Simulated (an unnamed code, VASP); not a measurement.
One calculation of In2SnTe3, two programs

```xyz
6
Lattice="4.3655 0.0000 0.0000 0.0000 4.3655 0.0000 0.0000 0.0000 10.5382" Properties=species:S:1:pos:R:3 pbc="T T T"
In    0.0000    2.1827    6.5624
In    2.1827    0.0000    3.9758
Sn    0.0000    0.0000    0.0000
Te    0.0000    2.1827    3.5072
Te    2.1827    0.0000    7.0310
Te    2.1827    2.1827    0.0000
```

Alike in both runs: functional PBE; k mesh 10 × 10 × 4; occupations fermi-dirac, width 0.15 eV; no spin polarisation.

The unnamed code relaxed the structure, and its values are those at the end. VASP's run is a single point on that final structure, the one shown.

```csv
,VASP,unnamed code
version,VASP 6.6.1,unnamed code
potentials or method,"VASP PAW PBE potentials, release 64 (In_d, Sn_d, Te)","scalar-relativistic, plane waves, PAW"
plane-wave cutoff (eV),500,420
valence electrons in the cell,58,88
```

```tsv
	VASP	unnamed code	unnamed code less VASP
gap on the k mesh at the Fermi level (eV)	none	none	-
pressure (GPa)	0.0	0.0	+0.02
```

A gap of «none» marks a metal or a gap that the smearing closes. VASP's potentials hold 58 valence electrons a cell and the unnamed code's 88, so a difference there can come from the potentials and not from the codes.

Neither program's run includes spin-orbit coupling.

Time and hardware:

|  | unnamed code | VASP |
| --- | --- | --- |
| wall time | 8.9 min | not given |
| run on | 1 thread | 1 core |
| processor | Intel Xeon at 2.7 GHz | virtual AMD Turin |
| launch command | `dft run input.yaml --threads 1 --pin off --max-ram 2560MiB --backend cpu --events-out ev --progress --plain --runs-dir out` | `mpirun -np 1 vasp_std > vasp.out` |

Each run was timed once on a shared host, so it is rough. The unnamed code's time covers its whole relaxation, of 7 steps. The unnamed code was a development build. These times show the scale of the cost.
